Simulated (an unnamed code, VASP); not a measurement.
## CdTe: VASP beside the unnamed code

The input INCAR:

```
PREC = Accurate ; ENCUT = 500
EDIFF = 1E-6 ; ISMEAR = 0
SIGMA = 0.05 ; LREAL = False
LASPH = True ; NELM = 120
ALGO = Normal ; ISIF = 2
LWAVE = False ; LCHARG = False
GGA = PE ; NBANDS = 16
GGA_COMPAT = False
```

File KPOINTS:

```
Automatic mesh
0
Gamma
  10 10 10
```

POSCAR

```
CdTe
1.0
    0.0000000000      3.2348979769      3.2348979769
    3.2348979769      0.0000000000      3.2348979769
    3.2348979769      3.2348979769      0.0000000000
Cd Te
1 1
Direct
    0.0000000000      0.0000000000      0.0000000000
    0.2500000000      0.2500000000      0.2500000000
```

Input for the unnamed code:

```yaml
crystal:
  lattice:
    - [0.0, 3.2348979769, 3.2348979769]
    - [3.2348979769, 0.0, 3.2348979769]
    - [3.2348979769, 3.2348979769, 0.0]
  atoms:
    - { symbol: Cd, position: [0.0, 0.0, 0.0] }
    - { symbol: Te, position: [0.25, 0.25, 0.25] }
basis:
  ecutwfc: 420
  ecutrho_ratio: 4
kpoints:
  mp_grid: { grid: [10, 10, 10] }
hamiltonian:
  xc: pbe
scf:
  occupations: { method: gaussian, width: 0.05 }
output:
  forces: true
  stress: true
  eigenvalues: true
```

Alike in both runs: task single point; functional PBE; k mesh 10 × 10 × 10; occupations gaussian, width 0.05 eV; no spin polarisation.

|  | VASP | unnamed code |
| --- | --- | --- |
| version | VASP 6.6.1 | unnamed code |
| potentials or method | VASP PAW PBE potentials, release 64 (Cd, Te) | scalar-relativistic, plane waves, PAW |
| plane-wave cutoff (eV) | 500 | 420 |
| valence electrons in the cell | 18 | 36 |

The unnamed code gave:

* gap on the k mesh at the Fermi level (eV): 0.79
* least direct gap on the mesh (eV): 0.79
* pressure (GPa): 2.8

Task: What did VASP give for the same quantities?

Result: gap on the k mesh at the Fermi level (eV): 0.79; least direct gap on the mesh (eV): 0.79; pressure (GPa): 3.0.

VASP's potentials hold 18 valence electrons a cell and the unnamed code's 36, so a difference there can come from the potentials and not from the codes.

Spin-orbit coupling is off throughout.

Run times:

- unnamed code: 2.8 s of wall time on 1 thread of an Intel Xeon 6975P-C (Granite Rapids), started by `dft run input.yaml --threads 1 --pin off --max-ram 2560MiB --backend cpu --events-out ev --progress --plain --runs-dir out`.

Each time is that of a single run on a host shared with other jobs, which can slow it. A run may also have computed things that aren't shown. The unnamed code was a development build.
